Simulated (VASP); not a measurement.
SiNi2:

```
CELL_PARAMETERS angstrom
4.99000 0.00000 0.00000
0.00000 3.72000 0.00000
0.00000 0.00000 7.03000
ATOMIC_POSITIONS crystal
Ni 0.32500 0.75000 0.93700
Ni 0.67500 0.25000 0.06300
Ni 0.17500 0.25000 0.43700
Ni 0.82500 0.75000 0.56300
Ni 0.45800 0.75000 0.29700
Ni 0.54200 0.25000 0.70300
Ni 0.04200 0.25000 0.79700
Ni 0.95800 0.75000 0.20300
Si 0.78600 0.75000 0.88600
Si 0.21400 0.25000 0.11400
Si 0.71400 0.25000 0.38600
Si 0.28600 0.75000 0.61400
```

* Program: VASP 6.6.1
* Task: relaxation of cell and atoms
* Functional: RPBE
* Dispersion: D4
* Potentials or basis: VASP PAW PBE potentials, release 64 (Ni, Si)
* Cutoff: 600 eV
* k mesh: 6 × 7 × 4
* Occupations: fermi-dirac, width 0.05 eV
* Spin: collinear spin, ferromagnetic start
* Starting moments: [1.0, 1.0, 1.0, 1.0, 1.0, 1.0, 1.0, 1.0, 0.0, 0.0, 0.0, 0.0] μB

At the start: pressure -6.1 GPa; volume 10.87 Å³/atom.

How do energy, volume and symmetry change on relaxing?

Over 15 steps the energy falls by 10.4 meV/atom and the volume is 10.51 Å³/atom (-3.3 %); space group Pnma (No. 62, to 0.1 Å) before and after; moment 0.00 μB per cell.

Step by step:
| step | energy change (eV) | largest force (eV/Å) | pressure (GPa) | volume (Å³) |
| --- | --- | --- | --- | --- |
| 1 | 0.0000 | 0.3723 | -6.11 | 130.50 |
| 2 | -0.0181 | 0.2285 | 7.41 | 122.82 |
| 3 | -0.0930 | 0.2396 | 0.58 | 126.35 |
| 4 | -0.1093 | 0.1458 | 0.17 | 126.46 |
| 5 | -0.1111 | 0.1808 | 0.02 | 126.51 |
| 6 | -0.1167 | 0.1014 | -0.22 | 126.56 |
| 7 | -0.1187 | 0.0736 | -0.52 | 126.64 |
| 8 | -0.1221 | 0.0620 | 0.27 | 126.11 |
| 9 | -0.1223 | 0.0625 | 0.57 | 125.93 |
| 10 | -0.1247 | 0.0317 | -0.10 | 126.22 |
| 11 | -0.1247 | 0.0320 | -0.12 | 126.22 |
| 12 | -0.1251 | 0.0142 | 0.06 | 126.11 |
| 13 | -0.1251 | 0.0073 | 0.14 | 126.07 |
| 14 | -0.1252 | 0.0074 | -0.11 | 126.20 |
| 15 | -0.1252 | 0.0056 | -0.02 | 126.15 |

Final structure:
```xyz
12
Lattice="4.8799 0.0000 0.0000 0.0000 3.6980 0.0000 0.0000 0.0000 6.9906" Properties=species:S:1:pos:R:3 pbc="T T T"
Ni    1.6007    2.7735    6.5684
Ni    3.2791    0.9245    0.4223
Ni    0.8392    0.9245    3.0731
Ni    4.0407    2.7735    3.9176
Ni    2.2259    2.7735    2.0364
Ni    2.6540    0.9245    4.9542
Ni    0.2141    0.9245    5.5317
Ni    4.6658    2.7735    1.4589
Si    3.8759    2.7735    6.2017
Si    1.0040    0.9245    0.7890
Si    3.4439    0.9245    2.7064
Si    1.4359    2.7735    4.2843
```

Caveat: the dispersion term is far too large for a dense solid, which distorts pressure and volume; the moments typed at the start vanished in this run; the PAW data sets were made with another functional, which shifts forces and pressure a little.

The RPBE+D4 cell relaxation behind this (12 atoms in its input) took 63 min (wall time) on 4 MPI ranks of Intel Xeon 6975P-C (Granite Rapids). Command: `mpirun -np 4 vasp_std > vasp.out`. The host was shared with other jobs, which can slow a run.
